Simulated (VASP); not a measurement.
# Zn2O (P4_2/nnm) in VASP: single point with PBE

Aim: the single point of Zn2O with PBE.

All numbers are computed with VASP 6.6.1; they aren't measurements. Logs are shortened: lines on timing, memory, paths and dates and some standing lists are left out, and cuts for length are marked.

## 1. The cell of the first run

It takes space group P4_2/nnm (No. 134, tetragonal). Conventional cell: a = 5.033 Å, b = 5.033 Å, c = 3.704 Å, α = 90.00°, β = 90.00°, γ = 90.00°. Zn (site symmetry 2/m) has 2 O at 2.01 Å within 2.7 Å. Within 2.7 Å of O (site symmetry -42m) lie 4 Zn at 2.01 Å.

The cell was generated, and may not be a known phase.

## 2. Single point, PBE

Input file INCAR:

```
PREC     = Accurate       # precision mode
ENCUT    = 600            # plane-wave cutoff, eV
EDIFF    = 1E-6           # SCF threshold, eV
ISMEAR   = 0              # smearing method
SIGMA    = 0.2            # smearing width, eV
LREAL    = False          # projectors in reciprocal space
LASPH    = True           # aspherical terms in the spheres
NELM     = 120            # most SCF steps
ALGO     = Normal         # electronic algorithm
ISIF     = 2              # what is computed and relaxed
LWAVE    = False          # write WAVECAR
LCHARG   = True           # write CHGCAR
GGA      = PE             # functional
LELF     = True           # ELF
LVHAR    = True         
NBANDS   = 39             # bands
GGA_COMPAT= False
```

Input file KPOINTS:

```
Automatic mesh
0
Gamma
  3 3 4
```

Input file POSCAR:

```
Zn2O
1.0
    5.0333546244      0.0000000000      0.0000000000
    0.0000000000      5.0333546244      0.0000000000
    0.0000000000      0.0000000000      3.7042632511
Zn O
4 2
Direct
    0.2500000000      0.7500000000      0.7500000000
    0.7500000000      0.2500000000      0.7500000000
    0.7500000000      0.7500000000      0.2500000000
    0.2500000000      0.2500000000      0.2500000000
    0.5000000000      0.5000000000      0.0000000000
    0.0000000000      0.0000000000      0.5000000000
```

Potentials or basis: VASP PAW PBE potentials, release 64 (Zn, O).

Command:

```console
$ cat potpaw_PBE.64/Zn/POTCAR potpaw_PBE.64/O/POTCAR > POTCAR
$ mpirun -np 1 vasp_std > vasp.out
```

OUTCAR:

```text
PREC = Accurate
   ENCUT = 600
   EDIFF = 1E-6
   ISMEAR = 0
   LREAL = False
   LASPH = True
   NELM = 120
   ISIF = 2
   GGA = PE

 ion  position               nearest neighbor table
   1  0.250  0.750  0.750-   5 2.01   6 2.01
   2  0.750  0.250  0.750-   5 2.01   6 2.01
   3  0.750  0.750  0.250-   5 2.01   6 2.01
   4  0.250  0.250  0.250-   5 2.01   6 2.01
   5  0.500  0.500  0.000-   1 2.01   2 2.01   3 2.01   4 2.01
   6  0.000  0.000  0.500-   1 2.01   2 2.01   3 2.01   4 2.01

  LATTYP: Found a simple tetragonal cell.
 ALAT       =     5.0333546244
 C/A-ratio  =     0.7359432282

  Lattice vectors:

 A1 = (   5.0333546244,   0.0000000000,   0.0000000000)
 A2 = (   0.0000000000,   5.0333546244,   0.0000000000)
 A3 = (   0.0000000000,   0.0000000000,   3.7042632511)

Analysis of symmetry for initial positions (statically):
=====================================================================
 Subroutine PRICEL returns:
 Original cell was already a primitive cell.

 Routine SETGRP: Setting up the symmetry group for a
 simple tetragonal supercell.

 Subroutine GETGRP returns: Found 16 space group operations
 (whereof  8 operations were pure point group operations)
 out of a pool of 16 trial point group operations.

The static configuration has the point symmetry D_2d.
 The point group associated with its full space group is D_4h.

Analysis of symmetry for dynamics (positions and initial velocities):
=====================================================================
 Subroutine PRICEL returns:
 Original cell was already a primitive cell.

 Routine SETGRP: Setting up the symmetry group for a
 simple tetragonal supercell.

 Subroutine GETGRP returns: Found 16 space group operations
 (whereof  8 operations were pure point group operations)
 out of a pool of 16 trial point group operations.

The dynamic configuration has the point symmetry D_2d.
 The point group associated with its full space group is D_4h.

 Subroutine INISYM returns: Found 16 space group operations
 (whereof  8 operations are pure point group operations),
 and found     1 'primitive' translations

----------------------------------------------------------------------------------------

                                     Primitive cell

  volume of cell :      93.8462

  direct lattice vectors                    reciprocal lattice vectors
     5.033354624  0.000000000  0.000000000     0.198674656  0.000000000  0.000000000
     0.000000000  5.033354624  0.000000000     0.000000000  0.198674656  0.000000000
     0.000000000  0.000000000  3.704263251     0.000000000  0.000000000  0.269959215

  length of vectors
     5.033354624  5.033354624  3.704263251     0.198674656  0.198674656  0.269959215

  position of ions in fractional coordinates (direct lattice)
     0.250000000  0.750000000  0.750000000
     0.750000000  0.250000000  0.750000000
     0.750000000  0.750000000  0.250000000
     0.250000000  0.250000000  0.250000000
     0.500000000  0.500000000  0.000000000
     0.000000000  0.000000000  0.500000000

  ion indices of the primitive-cell ions
   primitive index   ion index
                 1           1
                 2           2
                 3           3
                 4           4
                 5           5
                 6           6

----------------------------------------------------------------------------------------

 KPOINTS: Automatic mesh

Automatic generation of k-mesh.
 Grid dimensions read from file:
 generate k-points for:    3    3    4

 Generating k-lattice:

  Cartesian coordinates                     Fractional coordinates (reciprocal lattice)
     0.066224885  0.000000000  0.000000000     0.333333333  0.000000000  0.000000000
     0.000000000  0.066224885  0.000000000     0.000000000  0.333333333  0.000000000
     0.000000000  0.000000000  0.067489804     0.000000000  0.000000000  0.250000000

  Length of vectors
     0.066224885  0.066224885  0.067489804

  Shift w.r.t. Gamma in fractional coordinates (k-lattice)
     0.000000000  0.000000000  0.000000000

 Subroutine IBZKPT returns following result:
 ===========================================

 Found      9 irreducible k-points:

 Following reciprocal coordinates:
            Coordinates               Weight
  0.000000  0.000000  0.000000      1.000000
  0.333333  0.000000  0.000000      4.000000
  0.333333  0.333333  0.000000      4.000000
  0.000000  0.000000  0.250000      2.000000
  0.333333  0.000000  0.250000      8.000000
  0.333333  0.333333  0.250000      8.000000
  0.000000  0.000000  0.500000      1.000000
  0.333333  0.000000  0.500000      4.000000
  0.333333  0.333333  0.500000      4.000000
   k-points           NKPTS =      9   k-points in BZ     NKDIM =      9   number of bands    NBANDS=     39
   number of dos      NEDOS =    301   number of ions     NIONS =      6
   total plane-waves  NPLWV =  48000
   dimension x,y,z NGX =    40 NGY =   40 NGZ =   30
   dimension x,y,z NGXF=    80 NGYF=   80 NGZF=   60
   ions per type =               4   2
   NGX,Y,Z   is equivalent  to a cutoff of  13.21, 13.21, 13.46 a.u.
   NGXF,Y,Z  is equivalent  to a cutoff of  26.42, 26.42, 26.93 a.u.
 SYSTEM =  unknown system
   PREC   = accura    normal or accurate (medium, high low for compatibility)
   ISTART =      0    job   : 0-new  1-cont  2-samecut
   ICHARG =      2    charge: 1-file 2-atom 10-const
   ISPIN  =      1    spin polarized calculation?
   LNONCOLLINEAR =      F non collinear calculations
   LSORBIT =      F    spin-orbit coupling
   LASPH  =      T    aspherical Exc in radial PAW
   ENCUT  =  600.0 eV  44.10 Ry    6.64 a.u.  10.05 10.05  7.40*2*pi/ulx,y,z
   NELM   =    120;   NELMIN=  2; NELMDL= -5     # of ELM steps
   EDIFF  = 0.1E-05   stopping-criterion for ELM
   LREAL  =      F    real-space projection
   EDIFFG = 0.1E-04   stopping-criterion for IOM
   NSW    =      0    number of steps for IOM
   IBRION =     -1    ionic relax: 0-MD 1-quasi-New 2-CG
   NFREE  =      0    steps in history (QN), initial steepest desc. (CG)
   ISIF   =      2    stress and relaxation
   ISYM   =      2    0-nonsym 1-usesym 2-fastsym
   POTIM  = 0.5000    time-step for ionic-motion
   TEBEG  =    0.0;   TEEND  =   0.0 temperature during run
   PSTRESS=    0.0 pullay stress
   NELECT =      60.0000    total number of electrons
   NUPDOWN=      -1.0000    fix difference up-down
   EMIN   =  10.00;   EMAX   =-10.00  energy-range for DOS
   EFERMI =   0.00;   METHOD = LEGACY
   ISMEAR =     0;   SIGMA  =   0.20  broadening in eV -4-tet -1-fermi 0-gaus
   EFERMI_NEDOS =   21; number of points for ismear=-14 and -15
   IALGO  =     38    algorithm
   IMIX   =      4    mixing-type and parameters
     AMIX     =   0.40;   BMIX     =  1.00
     AMIX_MAG =   1.60;   BMIX_MAG =  1.00
  volume/ion in A,a.u.               =      15.64       105.55
  Fermi-wavevector in a.u.,A,eV,Ry     =   1.410326  2.665130 27.062265  1.989020
  Thomas-Fermi vector in A             =   2.532292
   LORBIT       =      0    0 simple, 1 ext, 2 COOP (PROOUT), +10 PAW based schemes
   GGA     = PE    functional components
   LHFCALC =     F    Hartree Fock is set to
   AEXX    =    0.0000 exact exchange contribution
   IVDW    =     0    specifies the selected vdW correction
   LEPSILON=     F    determine dielectric tensor
   LRPA    =     F    only Hartree local field effects (RPA)
 non-spin polarized calculation
 Gauss-broadening in eV      SIGMA  =   0.20
  energy-cutoff  :      600.00
  volume of cell :       93.85
 maximum number of plane-waves:      3148
   NGX = 21   NGY = 21   NGZ = 15

 number of electron      60.0000066 magnetization

 Free energy of the ion-electron system (eV)
  ---------------------------------------------------
  ext. energy  EPLUGINS =         0.00000000
  ---------------------------------------------------
  free energy    TOTEN  =       -16.51535727 eV

  energy without entropy =      -16.43646027  energy(sigma->0) =      -16.47590877

 E-fermi :   2.4680     XC(G=0): -10.3420

 val. band max:        2.4677180633   @ k =   0.3333   0.3333   0.2500
 cond. band min:       2.4765043349   @ k =   0.3333   0.3333   0.5000
 fundamental gap:      0.0087862717
 Fermi energy:         2.4680227778

 k-point     1 :       0.0000    0.0000    0.0000
  band No.  band energies     occupation
      1     -17.6046      2.00000
      2     -17.1558      2.00000
      3      -6.4193      2.00000
      4      -6.4193      2.00000
      5      -5.8869      2.00000
      6      -5.2708      2.00000
[... 31 lines left out ...]
     38      10.5255      0.00000
     39      10.5762      0.00000

 k-point     2 :       0.3333    0.0000    0.0000
  band No.  band energies     occupation
      1     -17.4939      2.00000
      2     -17.2695      2.00000
      3      -6.1130      2.00000
      4      -6.0580      2.00000
      5      -5.7371      2.00000
      6      -5.2939      2.00000
[... 31 lines left out ...]
     38      10.1133      0.00000
     39      11.2895      0.00000

 k-point     3 :       0.3333    0.3333    0.0000
  band No.  band energies     occupation
      1     -17.4337      2.00000
      2     -17.3212      2.00000
      3      -6.2821      2.00000
      4      -5.9331      2.00000
      5      -5.5355      2.00000
      6      -5.4726      2.00000
[... 31 lines left out ...]
     38       9.5878      0.00000
     39       9.7623      0.00000

 k-point     4 :       0.0000    0.0000    0.2500
  band No.  band energies     occupation
      1     -17.5029      2.00000
      2     -17.1830      2.00000
      3      -6.2483      2.00000
      4      -6.2483      2.00000
      5      -5.7995      2.00000
      6      -5.3224      2.00000
[... 31 lines left out ...]
     38       8.2248      0.00000
     39      10.6783      0.00000

 k-point     5 :       0.3333    0.0000    0.2500
  band No.  band energies     occupation
      1     -17.4219      2.00000
      2     -17.2619      2.00000
      3      -6.0655      2.00000
      4      -6.0499      2.00000
      5      -5.6509      2.00000
      6      -5.4622      2.00000
[... 31 lines left out ...]
     38       9.6981      0.00000
     39       9.8219      0.00000

 k-point     6 :       0.3333    0.3333    0.2500
  band No.  band energies     occupation
      1     -17.4216      2.00000
      2     -17.2526      2.00000
      3      -6.2446      2.00000
      4      -6.0640      2.00000
      5      -5.7266      2.00000
      6      -5.3299      2.00000
[... 31 lines left out ...]
     38       9.3983      0.00000
     39      10.0679      0.00000

 k-point     7 :       0.0000    0.0000    0.5000
  band No.  band energies     occupation
      1     -17.3052      2.00000
      2     -17.3052      2.00000
      3      -6.0322      2.00000
      4      -6.0322      2.00000
      5      -5.5605      2.00000
      6      -5.5605      2.00000
[... 31 lines left out ...]
     38       8.8326      0.00000
     39      10.0357      0.00000

 k-point     8 :       0.3333    0.0000    0.5000
  band No.  band energies     occupation
      1     -17.3015      2.00000
      2     -17.3015      2.00000
      3      -6.0068      2.00000
      4      -6.0068      2.00000
      5      -5.6234      2.00000
      6      -5.6234      2.00000
[... 31 lines left out ...]
     38       8.5686      0.00000
     39       9.6216      0.00000

 k-point     9 :       0.3333    0.3333    0.5000
  band No.  band energies     occupation
      1     -17.4031      2.00000
      2     -17.1889      2.00000
      3      -6.2376      2.00000
      4      -6.1145      2.00000
      5      -6.0356      2.00000
      6      -5.2366      2.00000
[... 31 lines left out ...]
     38       9.3128      0.00000
     39      10.3057      0.00000

------------------------ aborting loop because EDIFF is reached ----------------------------------------

  FORCE on cell =-STRESS in cart. coord.  units (eV):
  Direction    XX          YY          ZZ          XY          YZ          ZX
  --------------------------------------------------------------------------------------
  -------------------------------------------------------------------------------------
  Total        0.2332070      0.2332070     -0.1161256      0.0000000      0.0000000      0.0000000
  in kB        3.9813942      3.9813942     -1.9825389      0.0000000      0.0000000      0.0000000
  external PRESSURE =       1.9934165 kB  Pullay stress =       0.0000000 kB

 VOLUME and BASIS-vectors are now :
 -----------------------------------------------------------------------------
  energy-cutoff  :      600.00
  volume of cell :       93.85
      direct lattice vectors                 reciprocal lattice vectors
     5.033354624  0.000000000  0.000000000     0.198674656  0.000000000  0.000000000
     0.000000000  5.033354624  0.000000000     0.000000000  0.198674656  0.000000000
     0.000000000  0.000000000  3.704263251     0.000000000  0.000000000  0.269959215

 POSITION                                       TOTAL-FORCE (eV/Angst)
 -----------------------------------------------------------------------------------
      1.25834      3.77502      2.77820         0.000000     -0.000000     -0.000000
      3.77502      1.25834      2.77820        -0.000000     -0.000000     -0.000000
      3.77502      3.77502      0.92607         0.000000      0.000000      0.000000
      1.25834      1.25834      0.92607        -0.000000     -0.000000      0.000000
      2.51668      2.51668      0.00000         0.000000     -0.000000     -0.000000
      0.00000      0.00000      1.85213         0.000000      0.000000     -0.000000
 -----------------------------------------------------------------------------------
    total drift:                               -0.000000      0.000000     -0.000000

  FREE ENERGIE OF THE ION-ELECTRON SYSTEM (eV)
  ---------------------------------------------------
  free  energy   TOTEN  =       -16.5153572651 eV

  energy  without entropy=      -16.4364602749  energy(sigma->0) =      -16.47590877
```

Run time: 38 s. Hardware: 1 thread of Intel Xeon (Emerald Rapids), shared host; peak memory 0.21 GiB.

What came out:

```
Free energy            : -16.5154 eV
Pressure               : 0.2 GPa
Band gap on the k mesh : zero (bands 30 and 31 overlap by 0.09 eV)
```

Caveat: the k points lie up to 0.42 Å⁻¹ apart; semilocal functionals underestimate gaps, and a narrow one can read as zero.
